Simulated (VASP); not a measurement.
A run of VASP 6.6.1 is set up as follows.

The input INCAR:

```
ALGO = Normal
EDIFF = 1E-7
EDIFFG = -0.08
ENCUT = 500
GGA = PE
GGA_COMPAT = F
IBRION = 2
ISIF = 3
ISMEAR = 0
LASPH = T
LCHARG = F
LREAL = F
LWAVE = F
NELM = 120
NELMIN = 4
NSW = 36
PREC = Accurate
SIGMA = 0.15
```

The input KPOINTS:

```
k-points
0
Gamma
  3 3 3
```

POSCAR

```
RbTlS
1.0
    5.0743062300      0.0000000000      0.0000000000
   -2.5371531100      4.3944781000      0.0000000000
    0.0000000000      0.0000000000      4.4169465500
Rb Tl S
1 1 1
Direct
    0.3333333300      0.6666666700      0.0000000000
    0.6666666700      0.3333333300      0.5000000000
    0.0000000000      0.0000000000      0.5000000000
```

Potentials or basis: VASP PAW PBE potentials, release 64 (Rb_sv, Tl_d, S).

The run is started by

```bash
$ cat potpaw_PBE.64/Rb_sv/POTCAR potpaw_PBE.64/Tl_d/POTCAR potpaw_PBE.64/S/POTCAR > POTCAR
$ mpirun -np 1 vasp_std > vasp.out
```

Problem. What does it give for the space group after relaxing (to 0.1 Å)?

Solution. P-6m2 (No. 187).

Problem. Estimate the relaxed volume.

Solution. 36.32 Å³/atom.

Problem. What does it give for the band gap on the k mesh?

Solution. 0.63 eV.

Stress tensor (GPa, compression positive):
```
 0.08  0.00  0.00
 0.00  0.08  0.00
 0.00  0.00 -0.08
```

Caveat: the k points lie up to 0.47 Å⁻¹ apart in the final cell; spin-orbit coupling is left out, which moves the levels of the heavy elements. A k mesh can miss the band edges.

The PBE cell relaxation behind this (3 atoms in its input) took 90 s (wall time) on one MPI rank of Intel Xeon 8481C. The host was shared with other jobs, which can slow a run.
